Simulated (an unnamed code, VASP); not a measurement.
## RbMgH2: VASP beside the unnamed code

```
Rb Mg H
1.0
     4.72143    0.00000    0.00000
    -2.36072    4.08888    0.00000
     0.00000    0.00000    8.59477
Rb Mg H
1 1 2
Cartesian
  0.0000 0.0000 0.0000
  0.0000 0.0000 4.2974
  0.0000 2.7259 0.0000
  2.3607 1.3630 0.0000
```

Alike in both runs: task relaxation of cell and atoms; functional PBE; k mesh 12 × 12 × 6; occupations gaussian, width 0.1 eV; no spin polarisation.

|  | VASP | unnamed code |
| --- | --- | --- |
| version | VASP 6.6.1 | unnamed code |
| potentials or method | VASP PAW PBE potentials, release 64 (Rb_sv, Mg_sv, H) | scalar-relativistic, plane waves, PAW |
| plane-wave cutoff (eV) | 840 | 420 |
| valence electrons in the cell | 21 | 21 |

|  | VASP | unnamed code | unnamed code less VASP |
| --- | --- | --- | --- |
| gap on the k mesh at the Fermi level, each at its own relaxed structure (eV) | none | none | - |
| relaxed volume (Å³/atom) | 42.58 | 44.61 | +2.034 |
| relaxed length of the cell vector where the two differ most in proportion (Å) | 8.840 | 9.202 | +0.3620 |

A gap of «none» marks a metal or a gap that the smearing closes.

Cost of the runs:

- unnamed code: 166 s of wall time on 1 thread of an Intel Xeon at 2.5 GHz (Skylake/Cascade Lake), started by `dft run input.yaml --threads 1 --pin off --max-ram 2560MiB --backend cpu --events-out ev --progress --plain --runs-dir out`.

Each time is that of a single run on a host shared with other jobs, which can slow it. The unnamed code's time covers its whole relaxation, of 7 steps. The unnamed code was a development build. These times show the scale of the cost.
